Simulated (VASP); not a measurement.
A run of VASP 6.6.1:

The input INCAR:

```
SYSTEM = KGaH6
ALGO     = Normal         ! electronic algorithm
EDIFF    = 1E-6           ! SCF threshold, eV
ENCUT    = 500            ! plane-wave cutoff, eV
GGA      = PE             ! functional
GGA_COMPAT= .False.      
ISIF     = 2              ! what is computed and relaxed
ISMEAR   = 0              ! smearing method
LASPH    = .True.         ! aspherical terms in the spheres
LCHARG   = .False.        ! write CHGCAR
LREAL    = .False.        ! projectors in reciprocal space
LWAVE    = .False.        ! write WAVECAR
NBANDS   = 24             ! bands
NELM     = 120            ! most SCF steps
PREC     = Accurate       ! precision mode
SIGMA    = 0.1            ! smearing width, eV
```

Contents of KPOINTS:

```
k-points
0
Gamma
  4 4 4
  0 0 0
```

Contents of POSCAR:

```
KGaH6
1.0
    4.5355488400      0.0000000000      0.0000000000
    0.0000000000      4.5355488400      0.0000000000
    0.0000000000      0.0000000000      4.5355488400
K Ga H
1 1 6
Direct
    0.0000000000      0.0000000000      0.0000000000
    0.5000000000      0.5000000000      0.5000000000
    0.6215929500      0.0000000000      0.0000000000
    0.3784070500      0.0000000000      0.0000000000
    0.0000000000      0.6215929500      0.0000000000
    0.0000000000      0.3784070500      0.0000000000
    0.0000000000      0.0000000000      0.6215929500
    0.0000000000      0.0000000000      0.3784070500
```

Potentials or basis: VASP PAW PBE potentials, release 64 (K_sv, Ga_d, H).

Run with:

```bash
$ cat potpaw_PBE.64/K_sv/POTCAR potpaw_PBE.64/Ga_d/POTCAR potpaw_PBE.64/H/POTCAR > POTCAR
$ mpirun -np 1 vasp_std > vasp.out
```

Hardware: 1 thread of Intel(R) Xeon(R) Processor (Emerald Rapids) (shared host).

Problem. How long does it take, and how much memory?

Solution. It took 22 s on 1 thread of Intel(R) Xeon(R) Processor (Emerald Rapids), on a shared host, peak memory 0.21 GiB. Counts: scf iterations 14, k points 10.
